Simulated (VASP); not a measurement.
Set up this calculation in VASP 6.6.1, as the native input.

- Task: single point
- Functional: PBE
- Potentials or basis: VASP PAW PBE potentials, release 64 (Al, B, P)
- Cutoff: 520 eV
- k mesh: 6 × 6 × 6
- Occupations: gaussian, width 0.02 eV
- Spin: no spin polarisation
- Dipole correction: no
- Further INCAR settings: ALGO = Normal; EDIFF = 1e-06; NBANDS = 36

The structure of Al5BP6 lies in POSCAR:

```
Al5BP6
1.0
    6.5358541687      0.0000000000      0.0000000000
   -3.2679270844      5.6602157455      0.0000000000
    0.0000000000      0.0000000000      6.2022657475
Al B P
5 1 6
Direct
    0.6809009671      0.0000000000      0.0003261171
    0.3190990329      0.3190990329      0.0003261171
    0.0000000000      0.6809009671      0.0003261171
    0.6666666667      0.3333333333      0.5004819204
    0.3333333333      0.6666666667      0.5004819204
    0.0000000000      0.0000000000      0.4982491414
    0.7083599790      0.0000000000      0.3858851576
    0.2916400210      0.2916400210      0.3858851576
    0.0000000000      0.7083599790      0.3858851576
    0.0000000000      0.0000000000      0.8251442650
    0.6666666667      0.3333333333      0.8835044943
    0.3333333333      0.6666666667      0.8835044943
```

These files were run (other wordings do the same):

INCAR

```
PREC = Accurate ; ENCUT = 520
EDIFF = 1E-6 ; ISMEAR = 0
SIGMA = 0.02 ; LREAL = False
LASPH = True ; NELM = 100
ALGO = Normal ; ISIF = 2
LWAVE = False ; LCHARG = False
GGA = PE ; NBANDS = 36
```

KPOINTS

```
Automatic mesh
0
Gamma
  6 6 6
```

Potentials or basis: VASP PAW PBE potentials, release 64 (Al, B, P).

Launch:

```bash
$ cat potpaw_PBE.64/Al/POTCAR potpaw_PBE.64/B/POTCAR potpaw_PBE.64/P/POTCAR > POTCAR
$ mpirun -np 1 vasp_std > vasp.out
```

Results of the run:

```json
{
  "Pressure": "-0.1 GPa",
  "Largest force": "0.005 eV/Å",
  "Band gap on the k mesh": "1.40 eV (least direct gap 1.99 eV)"
}
```

It took 3.3 min on 1 thread of AMD EPYC 9R45 96-Core Processor (Zen 5), on a shared host, peak memory 0.43 GiB.
